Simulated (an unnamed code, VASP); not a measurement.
# Two plane-wave programs on Cu

```
CELL_PARAMETERS angstrom
2.38205 0.00000 0.00000
-1.19103 2.19459 0.00000
0.00000 0.00000 4.11257
ATOMIC_POSITIONS crystal
Cu 0.33333 0.66667 0.25000
Cu 0.66667 0.33333 0.75000
```

Change from the starting cell: strain -0.0600 x Voigt [1, 0, 0, 0, 0, 0], atoms carried along.

Alike in both runs: task single point; functional PBEsol; k mesh 24 × 24 × 12; occupations gaussian, width 0.15 eV; no spin polarisation.

|  | VASP | unnamed code |
| --- | --- | --- |
| version | VASP 6.6.1 | unnamed code |
| potentials or method | VASP PAW PBE potentials, release 64 (Cu) | scalar-relativistic, plane waves, PAW |
| plane-wave cutoff (eV) | 520 | 420 |
| valence electrons in the cell | 22 | 38 |

```csv
,VASP,unnamed code,unnamed code less VASP
gap on the k mesh at the Fermi level (eV),none,none,-
pressure (GPa),11.3,10.5,-0.77
"traceless stress, the component that is largest in VASP (GPa)",7.88,7.90,+0.026
rms of the force components (eV/Å),0.072,0.071,-0.0005
```

VASP's potentials were made for PBE, not for PBEsol. Atom by atom the forces differ by 0.001 eV/Å (rms over components). A gap of «none» marks a metal or a gap that the smearing closes. VASP's potentials hold 22 valence electrons a cell and the unnamed code's 38, so a difference there can come from the potentials and not from the codes.

How long it took:

|  | VASP | unnamed code |
| --- | --- | --- |
| wall time | not given | 24 s |
| run on | 1 core | 1 thread |
| processor | Intel Xeon 6975P-C (Granite Rapids) | Intel Xeon Platinum 8259CL (Skylake/Cascade Lake) |
| launch command | `mpirun -np 1 vasp_std > vasp.out` | `dft run input.yaml --threads 1 --pin off --max-ram 2560MiB --backend cpu --events-out ev --progress --plain --runs-dir out` |

Each run was timed once on a shared host, so it is rough. A run may also have computed things that aren't shown. The unnamed code was a development build.
